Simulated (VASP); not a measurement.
# Ga (Fd-3m) in VASP: relaxation of cell and atoms with PBEsol

Aim: the relaxation of cell and atoms of Ga with PBEsol.

All numbers are computed with VASP 6.6.1; they aren't measurements. Logs are shortened: lines on timing, memory, paths and dates and some standing lists are left out, and cuts for length are marked.

**1. The cell of the first run**

Symmetry: Fd-3m, No. 227, cubic system. The conventional cell has a = 5.959 Å, b = 5.959 Å, c = 5.959 Å, α = 90.00°, β = 90.00°, γ = 90.00°. Ga (site symmetry -43m) has 4 Ga at 2.58 Å within 3.4 Å.

This isn't the form of Ga at room conditions, which is orthorhombic.

**2. Relaxation of cell and atoms, PBEsol**

Input file INCAR:

```
SYSTEM = Ga
PREC = Accurate
ENCUT = 500
EDIFF = 1E-7
ISMEAR = -1
SIGMA = 0.1
LREAL = .False.
LASPH = .True.
NELM = 120
ALGO = Normal
ISIF = 3
LWAVE = .False.
LCHARG = .False.
GGA = PS
IBRION = 2
NSW = 80
EDIFFG = -0.01
GGA_COMPAT = .False.
NELMIN = 4
```

Input file KPOINTS:

```
Automatic mesh
0
Gamma
  9 9 9
  0 0 0
```

Input file POSCAR:

```
Ga
1.0
    0.0000000000      2.9796103622      2.9796103622
    2.9796103622      0.0000000000      2.9796103622
    2.9796103622      2.9796103622      0.0000000000
Ga
2
Direct
    0.1250000000      0.1250000000      0.1250000000
    0.8750000000      0.8750000000      0.8750000000
```

Potentials or basis: VASP PAW PBE potentials, release 64 (Ga_d).

On the command line:

```
$ cat potpaw_PBE.64/Ga_d/POTCAR > POTCAR
$ mpirun -np 1 vasp_std > vasp.out
```

OUTCAR:

```text
SYSTEM = Ga
   PREC = Accurate
   ENCUT = 500
   EDIFF = 1E-7
   ISMEAR = -1
   LREAL = .False.
   LASPH = .True.
   NELM = 120
   ISIF = 3
   GGA = PS
   IBRION = 2
   NSW = 80
   EDIFFG = -0.01
   NELMIN = 4

 ion  position               nearest neighbor table
   1  0.125  0.125  0.125-   2 2.58   2 2.58   2 2.58   2 2.58
   2  0.875  0.875  0.875-   1 2.58   1 2.58   1 2.58   1 2.58

  LATTYP: Found a face centered cubic cell.
 ALAT       =     5.9592207244

  Lattice vectors:

 A1 = (   0.0000000000,   2.9796103622,   2.9796103622)
 A2 = (   2.9796103622,   0.0000000000,   2.9796103622)
 A3 = (   2.9796103622,   2.9796103622,   0.0000000000)

Analysis of symmetry for initial positions (statically):
=====================================================================
 Subroutine PRICEL returns:
 Original cell was already a primitive cell.

 Routine SETGRP: Setting up the symmetry group for a
 face centered cubic supercell.

 Subroutine GETGRP returns: Found 48 space group operations
 (whereof 12 operations were pure point group operations)
 out of a pool of 48 trial point group operations.

The static configuration has the point symmetry D_3d.
 The point group associated with its full space group is O_h .

Analysis of symmetry for dynamics (positions and initial velocities):
=====================================================================
 Subroutine PRICEL returns:
 Original cell was already a primitive cell.

 Routine SETGRP: Setting up the symmetry group for a
 face centered cubic supercell.

 Subroutine GETGRP returns: Found 48 space group operations
 (whereof 12 operations were pure point group operations)
 out of a pool of 48 trial point group operations.

The dynamic configuration has the point symmetry D_3d.
 The point group associated with its full space group is O_h .

 Subroutine INISYM returns: Found 48 space group operations
 (whereof 12 operations are pure point group operations),
 and found     1 'primitive' translations

----------------------------------------------------------------------------------------

                                     Primitive cell

  volume of cell :      52.9064

  direct lattice vectors                    reciprocal lattice vectors
     0.000000000  2.979610362  2.979610362    -0.167807176  0.167807176  0.167807176
[... 94 lines left out ...]
   POTIM  = 0.5000    time-step for ionic-motion
   TEBEG  =    0.0;   TEEND  =   0.0 temperature during run
   PSTRESS=    0.0 pullay stress
   NELECT =      26.0000    total number of electrons
   NUPDOWN=      -1.0000    fix difference up-down
   EMIN   =  10.00;   EMAX   =-10.00  energy-range for DOS
   EFERMI =   0.00;   METHOD = LEGACY
   ISMEAR =    -1;   SIGMA  =   0.10  broadening in eV -4-tet -1-fermi 0-gaus
   EFERMI_NEDOS =   21; number of points for ismear=-14 and -15
   IALGO  =     38    algorithm
   IMIX   =      4    mixing-type and parameters
     AMIX     =   0.40;   BMIX     =  1.00
     AMIX_MAG =   1.60;   BMIX_MAG =  1.00
  volume/ion in A,a.u.               =      26.45       178.52
  Fermi-wavevector in a.u.,A,eV,Ry     =   1.291903  2.441342 22.708295  1.669013
  Thomas-Fermi vector in A             =   2.423644
   LORBIT       =      0    0 simple, 1 ext, 2 COOP (PROOUT), +10 PAW based schemes
   GGA     = PS    functional components
   LHFCALC =     F    Hartree Fock is set to
   AEXX    =    0.0000 exact exchange contribution
   IVDW    =     0    specifies the selected vdW correction
   LEPSILON=     F    determine dielectric tensor
   LRPA    =     F    only Hartree local field effects (RPA)
 conjugate gradient relaxation of ions
 non-spin polarized calculation
  energy-cutoff  :      500.00
  volume of cell :       52.91
 maximum number of plane-waves:      1363
   NGX = 15   NGY = 15   NGZ = 15

--------------------------------------- Ionic step        1  -------------------------------------------

 number of electron      26.0000027 magnetization

 Free energy of the ion-electron system (eV)
  ---------------------------------------------------
  ext. energy  EPLUGINS =         0.00000000
  ---------------------------------------------------
  free energy    TOTEN  =        -5.98706248 eV

  energy without entropy =       -5.93770264  energy(sigma->0) =       -5.96238256

------------------------ aborting loop because EDIFF is reached ----------------------------------------

  FORCE on cell =-STRESS in cart. coord.  units (eV):
  Direction    XX          YY          ZZ          XY          YZ          ZX
  --------------------------------------------------------------------------------------
  -------------------------------------------------------------------------------------
  Total       -1.1349795     -1.1349795     -1.1349795      0.0000000      0.0000000     -0.0000000
  in kB      -34.3708437    -34.3708437    -34.3708437      0.0000000      0.0000000     -0.0000000
  external PRESSURE =     -34.3708437 kB  Pullay stress =       0.0000000 kB
[... 95 lines left out ...]
--------------------------------------- Ionic step        4  -------------------------------------------

 number of electron      25.9999985 magnetization

 Free energy of the ion-electron system (eV)
  ---------------------------------------------------
  ext. energy  EPLUGINS =         0.00000000
  ---------------------------------------------------
  free energy    TOTEN  =        -6.04777115 eV

  energy without entropy =       -6.00392548  energy(sigma->0) =       -6.02584831

 E-fermi :   2.8438     XC(G=0):  -9.7484

 val. band max:        2.8435619018   @ k =   0.3333   0.2222   0.1111
 cond. band min:       2.9147072956   @ k =   0.3333   0.2222   0.0000
 fundamental gap:      0.0711453939
 Fermi energy:         2.8437522493

 k-point     1 :       0.0000    0.0000    0.0000
  band No.  band energies     occupation
      1     -11.9266      2.00000
      2     -11.9266      2.00000
      3     -11.9266      2.00000
      4     -11.8801      2.00000
      5     -11.8801      2.00000
      6     -11.5306      2.00000
[... 457 lines left out ...]
      4     -11.8369      2.00000
      5     -11.7011      2.00000
      6     -11.6290      2.00000
[... 9 lines left out ...]
     16       5.9154      0.00000
     17      14.6856      0.00000

 [... further k-points ...]

------------------------ aborting loop because EDIFF is reached ----------------------------------------

  FORCE on cell =-STRESS in cart. coord.  units (eV):
  Direction    XX          YY          ZZ          XY          YZ          ZX
  --------------------------------------------------------------------------------------
  -------------------------------------------------------------------------------------
  Total        0.0097319      0.0097319      0.0097319      0.0000000      0.0000000      0.0000000
  in kB        0.3267965      0.3267965      0.3267965      0.0000000      0.0000000      0.0000000
  external PRESSURE =       0.3267965 kB  Pullay stress =       0.0000000 kB
[... 17 lines left out ...]
  FREE ENERGIE OF THE ION-ELECTRON SYSTEM (eV)
  ---------------------------------------------------
  free  energy   TOTEN  =        -6.0477711481 eV

  energy  without entropy=       -6.0039254816  energy(sigma->0) =       -6.02584831

 reached required accuracy - stopping structural energy minimisation
```

OSZICAR:

```text
N       E                     dE             d eps       ncg     rms          rms(c)
DAV:   1     0.115428236576E+03    0.11543E+03   -0.13782E+04  1190   0.251E+03
DAV:   2     0.234074440929E+01   -0.11309E+03   -0.11198E+03  1281   0.360E+02
DAV:   3    -0.590869244995E+01   -0.82494E+01   -0.82219E+01  1384   0.961E+01
[... 32 lines left out ...]
DAV:   1    -0.604903133721E+01   -0.12708E-02   -0.16770E-02  1251   0.222E+00    0.206E-01
DAV:   2    -0.604802921848E+01    0.10021E-02   -0.20942E-03  1506   0.803E-01    0.911E-02
DAV:   3    -0.604780084888E+01    0.22837E-03   -0.29380E-04  1505   0.278E-01    0.203E-02
DAV:   4    -0.604777119855E+01    0.29650E-04   -0.37245E-05  1406   0.104E-01    0.109E-03
DAV:   5    -0.604777114811E+01    0.50440E-07   -0.95557E-07  1312   0.126E-02
   4 F= -.60477711E+01 E0= -.60258483E+01  d E =-.607087E-01
```

Wall time 54 s (1 thread of Intel Xeon 8481C, shared host); peak memory 0.19 GiB.

Results:

```yaml
Free_energy: -6.0478 eV
Relaxed_volume: 23.86 Å³/atom
Relaxed_cell: a = 4.071 Å, b = 4.071 Å, c = 4.071 Å, α = 60.00°, β = 60.00°, γ = 60.00°
Space_group_after_relaxing_to_0.1_Å: Fd-3m (No. 227)
Energy_gained_by_relaxing: 30.4 meV/atom
Ionic_steps: 4
Pressure_after_relaxing: 0.0 GPa
Band_gap_on_the_k_mesh: zero (bands 13 and 14 overlap by 4.02 eV)
```

Step by step:
```
step  energy change (eV)  largest force (eV/Å)  pressure (GPa)  volume (Å³)
   1              0.0000                0.0000           -3.44        52.91
   2             -0.0584                0.0000           -0.77        48.68
   3             -0.0607                0.0000           -0.07        47.81
   4             -0.0607                0.0000            0.03        47.71
```

Final structure:
```
Ga
1.0
     0.00000    2.87873    2.87873
     2.87873    0.00000    2.87873
     2.87873    2.87873    0.00000
Ga
2
Direct
  0.12500 0.12500 0.12500
  0.87500 0.87500 0.87500
```

Caveat: the PAW data sets were made with another functional, which shifts forces and pressure a little.

The gap in the log of VASP goes by the Fermi energy; the results here count the filled bands.